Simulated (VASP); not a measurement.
## Rb: single point with PBEsol

The system is Rb.

```
Rb
1.0
     5.08878    0.12722    0.00000
    -2.43421    4.34340    0.00000
     0.00000    0.00000   16.88373
Rb
4
Direct
  0.00000 0.00000 0.00000
  0.33333 0.66667 0.75000
  0.00000 0.00000 0.50000
  0.66667 0.33333 0.25000
```

```
Program                : VASP 6.6.1
Task                   : single point
Functional             : PBEsol
Potentials or basis    : VASP PAW PBE potentials, release 64 (Rb_sv)
Cutoff                 : 520 eV
k mesh                 : 8 × 8 × 2
Occupations            : fermi-dirac, width 0.05 eV
Spin                   : no spin polarisation
Dipole correction      : no
Further INCAR settings : ALGO = Normal; EDIFF = 1e-07; NBANDS = 26
```

* Pressure: -0.2 GPa
* Largest force: 0.008 eV/Å
* Band gap on the k mesh: zero (bands 18 and 19 overlap by 1.92 eV)

Forces on the atoms (eV/Å):
```
Rb   0.000  0.000  0.000
Rb   0.008  0.000  0.000
Rb   0.000  0.000  0.000
Rb  -0.008  0.000  0.000
```

Levels at points of the mesh, in eV from the Fermi level:
| k point | band 14 | band 15 | band 16 | band 17 | band 18 | band 19 | band 20 | band 21 | band 22 | band 23 |
| --- | --- | --- | --- | --- | --- | --- | --- | --- | --- | --- |
| (0.00, 0.00, 0.00) | -12.89 | -12.89 | -12.89 | -1.89 | -1.25 | -1.25 | 0.13 | 0.63 | 2.26 | 2.27 |
| (0.50, 0.00, 0.00) | -12.91 | -12.90 | -12.90 | 0.04 | 0.19 | 0.40 | 0.47 | 0.80 | 0.82 | 1.46 |
| (0.00, 0.50, 0.00) | -12.91 | -12.90 | -12.90 | 0.13 | 0.27 | 0.47 | 0.53 | 0.88 | 0.90 | 1.50 |
| (0.50, 0.50, 0.00) | -12.91 | -12.91 | -12.90 | 0.21 | 0.35 | 0.53 | 0.60 | 0.95 | 0.98 | 1.54 |
| (0.00, 0.00, 0.50) | -12.89 | -12.89 | -12.89 | -1.72 | -1.72 | -0.54 | -0.54 | 1.36 | 1.36 | 3.09 |
| (0.50, 0.00, 0.50) | -12.91 | -12.90 | -12.90 | 0.13 | 0.13 | 0.36 | 0.36 | 1.00 | 1.00 | 1.32 |
| (0.00, 0.50, 0.50) | -12.91 | -12.90 | -12.90 | 0.21 | 0.21 | 0.43 | 0.43 | 1.06 | 1.06 | 1.39 |
| (0.50, 0.50, 0.50) | -12.91 | -12.91 | -12.91 | 0.29 | 0.29 | 0.50 | 0.50 | 1.11 | 1.11 | 1.45 |

Wall time 12 min on 1 thread of Intel(R) Xeon(R) Processor (Emerald Rapids), with other jobs on the host, peak memory 0.78 GiB.

Caveat: the PAW data sets were made with another functional, which shifts forces and pressure a little.
